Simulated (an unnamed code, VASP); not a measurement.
Two plane-wave programs on In

Contents of INCAR:

```
SYSTEM = In
  PREC = Accurate
  ENCUT = 500
  EDIFF = 1E-6
  ISMEAR = -1
  SIGMA = 0.1
  LREAL = .FALSE.
  LASPH = .TRUE.
  NELM = 120
  ALGO = Normal
  ISIF = 2
  LWAVE = .FALSE.
  LCHARG = .TRUE.
  GGA = B5
  ALDAX = 1.0
  AGGAX = 1.0
  AGGAC = 1.0
  ALDAC = 0.0
  LELF = .TRUE.
  LVHAR = .TRUE.
  NBANDS = 20
  GGA_COMPAT = .FALSE.
```

File KPOINTS:

```
Automatic mesh
0
G
  11 11 9
  0 0 0
```

The input POSCAR:

```
In
1.0
   -3.2804349074      3.7342889975      1.5875083272
    3.7342889975     -3.2804349074      1.5875083272
    2.6504314398      2.6504314398     -0.7562737300
In
2
Direct
    0.0067000097      0.9932999903      0.0000000000
    0.7432999903      0.2567000097      0.5000000000
```

Input for the unnamed code:

```yaml
crystal:
  lattice:
    - [-3.2804349074, 3.7342889975, 1.5875083272]
    - [3.7342889975, -3.2804349074, 1.5875083272]
    - [2.6504314398, 2.6504314398, -0.75627373]
  atoms:
    - { symbol: In, position: [0.0067000097, 0.9932999903, 0.0] }
    - { symbol: In, position: [0.7432999903, 0.2567000097, 0.5] }
hamiltonian:
  xc: blyp
  pseudopotentials:
    kind: paw
    paw:
      In: "pseudopotentials/In.paw"
basis:
  ecutwfc: 420
  fft_grid_basis: typed
kpoints:
  mp_grid: { grid: [11, 11, 9], shift: [0, 0, 0] }
magnetization:
  spin_polarized: false
scf:
  occupations: { method: fermi_dirac, width: 0.1 }
  lower_state_search: "off"
output:
  stress: true
```

Alike in both runs: task single point; functional BLYP; k mesh 11 × 11 × 9; occupations fermi-dirac, width 0.1 eV; no spin polarisation.

|  | VASP | unnamed code |
| --- | --- | --- |
| version | VASP 6.6.1 | unnamed code |
| potentials or method | VASP PAW PBE potentials, release 64 (In_d) | plane waves (420 eV) with PAW, scalar-relativistic |
| plane-wave cutoff (eV) | 500 | 420 |
| valence electrons in the cell | 26 | 26 |

|  | VASP | unnamed code | unnamed code less VASP |
| --- | --- | --- | --- |
| pressure (GPa) | 1.0 | 1.0 | +0.04 |

VASP's potentials were made for PBE, not for BLYP.
